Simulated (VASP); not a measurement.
# ZnS (F-43m) in VASP: single point with r2SCAN

Aim: the single point of ZnS with r2SCAN.

Everything below comes from runs of VASP 6.6.1. Logs are shortened: lines on timing, memory, paths and dates and some standing lists are left out, and cuts for length are marked.

## 1. The cell of the first run

Symmetry: F-43m, No. 216, cubic system. Conventional cell: a = 5.357 Å, b = 5.357 Å, c = 5.357 Å, α = 90.00°, β = 90.00°, γ = 90.00°. Zn (site symmetry -43m) has 4 S at 2.32 Å within 3.1 Å. S (site symmetry -43m) has 4 Zn at 2.32 Å within 3.1 Å.

## 2. Single point, r2SCAN

POSCAR reads:

```
ZnS
1.0
    0.0000000000      2.6783892779      2.6783892779
    2.6783892779      0.0000000000      2.6783892779
    2.6783892779      2.6783892779      0.0000000000
Zn S
1 1
Direct
    0.0000000000      0.0000000000      0.0000000000
    0.2500000000      0.2500000000      0.2500000000
```

INCAR.step1 reads:

```
PREC = Accurate ; ENCUT = 550
ISMEAR = 0 ; SIGMA = 0.02
LREAL = F ; LASPH = T
NELM = 120 ; NBANDS = 16
GGA = PE ; ALGO = Normal
EDIFF = 1E-5 ; LWAVE = T
LCHARG = F ; GGA_COMPAT = F
```

INCAR.step2 reads:

```
PREC = Accurate ; ENCUT = 550
EDIFF = 1E-6 ; ISMEAR = 0
SIGMA = 0.02 ; LREAL = F
LASPH = T ; NELM = 120
ALGO = Normal ; ISIF = 2
LWAVE = F ; LCHARG = F
METAGGA = R2SCAN ; LMIXTAU = T
NBANDS = 16 ; ISTART = 1
GGA_COMPAT = F
```

KPOINTS reads:

```
regular mesh
0
Gamma
  10 10 10
```

Potentials or basis: VASP PAW PBE potentials, release 64 (Zn, S).

Command:

```
$ cat potpaw_PBE.64/Zn/POTCAR potpaw_PBE.64/S/POTCAR > POTCAR
$ cp INCAR.step1 INCAR
$ mpirun -np 1 vasp_std > vasp.out
$ cp INCAR.step2 INCAR
$ mpirun -np 1 vasp_std > vasp.out
```

OUTCAR:

```text
PREC = Accurate
   ENCUT = 550
   EDIFF = 1E-6
   ISMEAR = 0
   LREAL = F
   LASPH = T
   NELM = 120
   ISIF = 2
   METAGGA = R2SCAN
   ISTART = 1

 ion  position               nearest neighbor table
   1  0.000  0.000  0.000-   2 2.32   2 2.32   2 2.32   2 2.32
   2  0.250  0.250  0.250-   1 2.32   1 2.32   1 2.32   1 2.32

  LATTYP: Found a face centered cubic cell.
 ALAT       =     5.3567785558

  Lattice vectors:

 A1 = (   0.0000000000,   2.6783892779,   2.6783892779)
 A2 = (   2.6783892779,   0.0000000000,   2.6783892779)
 A3 = (   2.6783892779,   2.6783892779,   0.0000000000)

Analysis of symmetry for initial positions (statically):
=====================================================================
 Subroutine PRICEL returns:
 Original cell was already a primitive cell.

 Routine SETGRP: Setting up the symmetry group for a
 face centered cubic supercell.

 Subroutine GETGRP returns: Found 24 space group operations
 (whereof 24 operations were pure point group operations)
 out of a pool of 48 trial point group operations.

The static configuration has the point symmetry T_d .

Analysis of symmetry for dynamics (positions and initial velocities):
=====================================================================
 Subroutine PRICEL returns:
 Original cell was already a primitive cell.

 Routine SETGRP: Setting up the symmetry group for a
 face centered cubic supercell.

 Subroutine GETGRP returns: Found 24 space group operations
 (whereof 24 operations were pure point group operations)
 out of a pool of 48 trial point group operations.

The dynamic configuration has the point symmetry T_d .

 Subroutine INISYM returns: Found 24 space group operations
 (whereof 24 operations are pure point group operations),
 and found     1 'primitive' translations

----------------------------------------------------------------------------------------

                                     Primitive cell

  volume of cell :      38.4283

  direct lattice vectors                    reciprocal lattice vectors
     0.000000000  2.678389278  2.678389278    -0.186679361  0.186679361  0.186679361
     2.678389278  0.000000000  2.678389278     0.186679361 -0.186679361  0.186679361
     2.678389278  2.678389278  0.000000000     0.186679361  0.186679361 -0.186679361

  length of vectors
     3.787814442  3.787814442  3.787814442     0.323338139  0.323338139  0.323338139

  position of ions in fractional coordinates (direct lattice)
     0.000000000  0.000000000  0.000000000
     0.250000000  0.250000000  0.250000000

  ion indices of the primitive-cell ions
   primitive index   ion index
                 1           1
                 2           2

----------------------------------------------------------------------------------------

 KPOINTS: regular mesh

Automatic generation of k-mesh.
 Grid dimensions read from file:
 generate k-points for:   10   10   10

 Generating k-lattice:

  Cartesian coordinates                     Fractional coordinates (reciprocal lattice)
    -0.018667936  0.018667936  0.018667936     0.100000000  0.000000000  0.000000000
     0.018667936 -0.018667936  0.018667936     0.000000000  0.100000000  0.000000000
     0.018667936  0.018667936 -0.018667936     0.000000000  0.000000000  0.100000000

  Length of vectors
     0.032333814  0.032333814  0.032333814

  Shift w.r.t. Gamma in fractional coordinates (k-lattice)
     0.000000000  0.000000000  0.000000000

 Subroutine IBZKPT returns following result:
 ===========================================

 Found     47 irreducible k-points:

 Following reciprocal coordinates:
            Coordinates               Weight
  0.000000  0.000000  0.000000      1.000000
  0.100000  0.000000  0.000000      8.000000
  0.200000  0.000000  0.000000      8.000000
  0.300000  0.000000  0.000000      8.000000
  0.400000  0.000000  0.000000      8.000000
  0.500000  0.000000  0.000000      4.000000
[... 16 lines left out ...]
  0.300000  0.300000  0.000000      6.000000
  0.400000  0.300000  0.000000     24.000000
 [... further k-points ...]
   k-points           NKPTS =     47   k-points in BZ     NKDIM =     47   number of bands    NBANDS=     16
   number of dos      NEDOS =    301   number of ions     NIONS =      2
   total plane-waves  NPLWV =  27000
   dimension x,y,z NGX =    30 NGY =   30 NGZ =   30
   dimension x,y,z NGXF=    60 NGYF=   60 NGZF=   60
   ions per type =               1   1
   NGX,Y,Z   is equivalent  to a cutoff of  13.17, 13.17, 13.17 a.u.
   NGXF,Y,Z  is equivalent  to a cutoff of  26.33, 26.33, 26.33 a.u.
 SYSTEM =  unknown system
   PREC   = accura    normal or accurate (medium, high low for compatibility)
   ISTART =      1    job   : 0-new  1-cont  2-samecut
   ICHARG =      0    charge: 1-file 2-atom 10-const
   ISPIN  =      1    spin polarized calculation?
   LNONCOLLINEAR =      F non collinear calculations
   LSORBIT =      F    spin-orbit coupling
   LASPH  =      T    aspherical Exc in radial PAW
   ENCUT  =  550.0 eV  40.42 Ry    6.36 a.u.   7.24  7.24  7.24*2*pi/ulx,y,z
   NELM   =    120;   NELMIN=  2; NELMDL=  0     # of ELM steps
   EDIFF  = 0.1E-05   stopping-criterion for ELM
   LREAL  =      F    real-space projection
   EDIFFG = 0.1E-04   stopping-criterion for IOM
   NSW    =      0    number of steps for IOM
   IBRION =     -1    ionic relax: 0-MD 1-quasi-New 2-CG
   NFREE  =      0    steps in history (QN), initial steepest desc. (CG)
   ISIF   =      2    stress and relaxation
   ISYM   =      2    0-nonsym 1-usesym 2-fastsym
   POTIM  = 0.5000    time-step for ionic-motion
   TEBEG  =    0.0;   TEEND  =   0.0 temperature during run
   PSTRESS=    0.0 pullay stress
   NELECT =      18.0000    total number of electrons
   NUPDOWN=      -1.0000    fix difference up-down
   EMIN   =  10.00;   EMAX   =-10.00  energy-range for DOS
   EFERMI =   0.00;   METHOD = LEGACY
   ISMEAR =     0;   SIGMA  =   0.02  broadening in eV -4-tet -1-fermi 0-gaus
   EFERMI_NEDOS =   21; number of points for ismear=-14 and -15
   IALGO  =     38    algorithm
   IMIX   =      4    mixing-type and parameters
     AMIX     =   0.40;   BMIX     =  1.00
     AMIX_MAG =   1.60;   BMIX_MAG =  1.00
  volume/ion in A,a.u.               =      19.21       129.66
  Fermi-wavevector in a.u.,A,eV,Ry     =   1.271399  2.402596 21.993222  1.616456
  Thomas-Fermi vector in A             =   2.404334
   LORBIT       =      0    0 simple, 1 ext, 2 COOP (PROOUT), +10 PAW based schemes
   METAGGA = R2SCAN    functional components
   LHFCALC =     F    Hartree Fock is set to
   AEXX    =    0.0000 exact exchange contribution
   IVDW    =     0    specifies the selected vdW correction
   LEPSILON=     F    determine dielectric tensor
   LRPA    =     F    only Hartree local field effects (RPA)
 non-spin polarized calculation
 Gauss-broadening in eV      SIGMA  =   0.02
  energy-cutoff  :      550.00
  volume of cell :       38.43
 maximum number of plane-waves:      1158
 NGX is ok and might be reduce to    30

 number of electron      18.0000010 magnetization

 Free energy of the ion-electron system (eV)
  ---------------------------------------------------
  ext. energy  EPLUGINS =         0.00000000
  ---------------------------------------------------
  free energy    TOTEN  =       -18.86346986 eV

  energy without entropy =      -18.86346986  energy(sigma->0) =      -18.86346986

 E-fermi :   2.2304     XC(G=0): -10.4183

 val. band max:        2.0821529547   @ k =   0.0000   0.0000   0.0000
 cond. band min:       4.8809239948   @ k =   0.0000   0.0000   0.0000
 fundamental gap:      2.7987710401
 Fermi energy:         2.2304163761

 k-point     1 :       0.0000    0.0000    0.0000
  band No.  band energies     occupation
      1     -11.7867      2.00000
      2      -4.5265      2.00000
      3      -4.5265      2.00000
      4      -4.5265      2.00000
      5      -3.9458      2.00000
      6      -3.9458      2.00000
[... 8 lines left out ...]
     15      14.4151      0.00000
     16      14.7857      0.00000

 k-point     2 :       0.1000    0.0000    0.0000
  band No.  band energies     occupation
      1     -11.7058      2.00000
      2      -4.5265      2.00000
      3      -4.5111      2.00000
      4      -4.5111      2.00000
      5      -3.9471      2.00000
      6      -3.9471      2.00000
[... 8 lines left out ...]
     15      13.9526      0.00000
     16      15.3926      0.00000

 k-point     3 :       0.2000    0.0000    0.0000
  band No.  band energies     occupation
      1     -11.4825      2.00000
      2      -4.5076      2.00000
      3      -4.4728      2.00000
      4      -4.4728      2.00000
      5      -3.9472      2.00000
      6      -3.9472      2.00000
[... 8 lines left out ...]
     15      13.5199      0.00000
     16      15.3119      0.00000

 k-point     4 :       0.3000    0.0000    0.0000
  band No.  band energies     occupation
      1     -11.1786      2.00000
      2      -4.4311      2.00000
      3      -4.4311      2.00000
      4      -4.4148      2.00000
      5      -3.9386      2.00000
      6      -3.9386      2.00000
[... 8 lines left out ...]
     15      13.9409      0.00000
     16      14.7133      0.00000

 k-point     5 :       0.4000    0.0000    0.0000
  band No.  band energies     occupation
      1     -10.9044      2.00000
      2      -4.4035      2.00000
      3      -4.4035      2.00000
      4      -4.1608      2.00000
      5      -3.9227      2.00000
      6      -3.9227      2.00000
[... 8 lines left out ...]
     15      15.1724      0.00000
     16      15.1724      0.00000

 k-point     6 :       0.5000    0.0000    0.0000
  band No.  band energies     occupation
      1     -10.7914      2.00000
      2      -4.3947      2.00000
      3      -4.3947      2.00000
      4      -3.9142      2.00000
      5      -3.9142      2.00000
      6      -3.7413      2.00000
[... 8 lines left out ...]
     15      16.2121      0.00000
     16      16.2121      0.00000

 k-point     7 :       0.1000    0.1000    0.0000
  band No.  band energies     occupation
      1     -11.6788      2.00000
      2      -4.5406      2.00000
      3      -4.4987      2.00000
      4      -4.4987      2.00000
      5      -3.9578      2.00000
      6      -3.9378      2.00000
[... 8 lines left out ...]
     15      14.5520      0.00000
     16      15.6949      0.00000

 k-point     8 :       0.2000    0.1000    0.0000
  band No.  band energies     occupation
      1     -11.5027      2.00000
      2      -4.5404      2.00000
      3      -4.4622      2.00000
      4      -4.4606      2.00000
      5      -3.9667      2.00000
      6      -3.9307      2.00000
[... 8 lines left out ...]
     15      14.4190      0.00000
     16      16.3749      0.00000

 k-point     9 :       0.3000    0.1000    0.0000
  band No.  band energies     occupation
      1     -11.2240      2.00000
      2      -4.4922      2.00000
      3      -4.4156      2.00000
      4      -4.4076      2.00000
      5      -3.9626      2.00000
      6      -3.9216      2.00000
[... 8 lines left out ...]
     15      14.6401      0.00000
     16      15.7380      0.00000
[... 172 lines left out ...]
 k-point    19 :       0.5000    0.2000    0.0000
  band No.  band energies     occupation
      1     -10.6868      2.00000
      2      -4.4110      2.00000
      3      -4.3113      2.00000
      4      -4.1053      2.00000
      5      -3.9047      2.00000
      6      -3.7899      2.00000
[... 8 lines left out ...]
     15      16.2852      0.00000
     16      17.5051      0.00000

 k-point    20 :      -0.4000    0.2000    0.0000
  band No.  band energies     occupation
      1     -10.6609      2.00000
      2      -4.3906      2.00000
      3      -4.3215      2.00000
      4      -4.0076      2.00000
      5      -3.9294      2.00000
      6      -3.7395      2.00000
[... 8 lines left out ...]
     15      14.7697      0.00000
     16      17.2757      0.00000

 k-point    21 :      -0.3000    0.2000    0.0000
  band No.  band energies     occupation
      1     -10.8174      2.00000
      2      -4.3876      2.00000
      3      -4.3551      2.00000
      4      -4.1987      2.00000
      5      -3.9573      2.00000
      6      -3.8853      2.00000
[... 8 lines left out ...]
     15      16.1997      0.00000
     16      17.3455      0.00000

 k-point    22 :      -0.2000    0.2000    0.0000
  band No.  band energies     occupation
      1     -11.0756      2.00000
      2      -4.4126      2.00000
      3      -4.4046      2.00000
      4      -4.3927      2.00000
      5      -3.9693      2.00000
      6      -3.9064      2.00000
[... 8 lines left out ...]
     15      15.7747      0.00000
     16      17.5961      0.00000

 k-point    23 :       0.3000    0.3000    0.0000
  band No.  band energies     occupation
      1     -10.9743      2.00000
      2      -4.5804      2.00000
      3      -4.3034      2.00000
      4      -4.3034      2.00000
      5      -3.9811      2.00000
      6      -3.8911      2.00000
[... 8 lines left out ...]
     15      15.5463      0.00000
     16      19.6800      0.00000

 k-point    24 :       0.4000    0.3000    0.0000
  band No.  band energies     occupation
      1     -10.7575      2.00000
      2      -4.5422      2.00000
      3      -4.2524      2.00000
      4      -4.2410      2.00000
      5      -3.9254      2.00000
      6      -3.8829      2.00000
[... 8 lines left out ...]
     15      16.1443      0.00000
     16      18.9072      0.00000

 [... further k-points ...]

------------------------ aborting loop because EDIFF is reached ----------------------------------------

  FORCE on cell =-STRESS in cart. coord.  units (eV):
  Direction    XX          YY          ZZ          XY          YZ          ZX
  --------------------------------------------------------------------------------------
  -------------------------------------------------------------------------------------
  Total        0.3482988      0.3482988      0.3482988     -0.0000000      0.0000000      0.0000000
  in kB       14.5214988     14.5214988     14.5214988     -0.0000000      0.0000000      0.0000000
  external PRESSURE =      14.5214988 kB  Pullay stress =       0.0000000 kB

 VOLUME and BASIS-vectors are now :
 -----------------------------------------------------------------------------
  energy-cutoff  :      550.00
  volume of cell :       38.43
      direct lattice vectors                 reciprocal lattice vectors
     0.000000000  2.678389278  2.678389278    -0.186679361  0.186679361  0.186679361
     2.678389278  0.000000000  2.678389278     0.186679361 -0.186679361  0.186679361
     2.678389278  2.678389278  0.000000000     0.186679361  0.186679361 -0.186679361

 POSITION                                       TOTAL-FORCE (eV/Angst)
 -----------------------------------------------------------------------------------
      0.00000      0.00000      0.00000        -0.000000     -0.000000     -0.000000
      1.33919      1.33919      1.33919         0.000000      0.000000      0.000000
 -----------------------------------------------------------------------------------
    total drift:                               -0.000001     -0.000001     -0.000001

  FREE ENERGIE OF THE ION-ELECTRON SYSTEM (eV)
  ---------------------------------------------------
  free  energy   TOTEN  =       -18.8634698568 eV

  energy  without entropy=      -18.8634698568  energy(sigma->0) =      -18.86346986
```

It took 3 min on 1 thread of Intel Xeon (Emerald Rapids), shared host; peak memory 0.18 GiB.

What came out:

```yaml
Free_energy: -18.8635 eV
Pressure: 1.5 GPa
Band_gap_on_the_k_mesh: 2.80 eV
```

Caveat: the PAW data sets were made with another functional, which shifts forces and pressure a little.
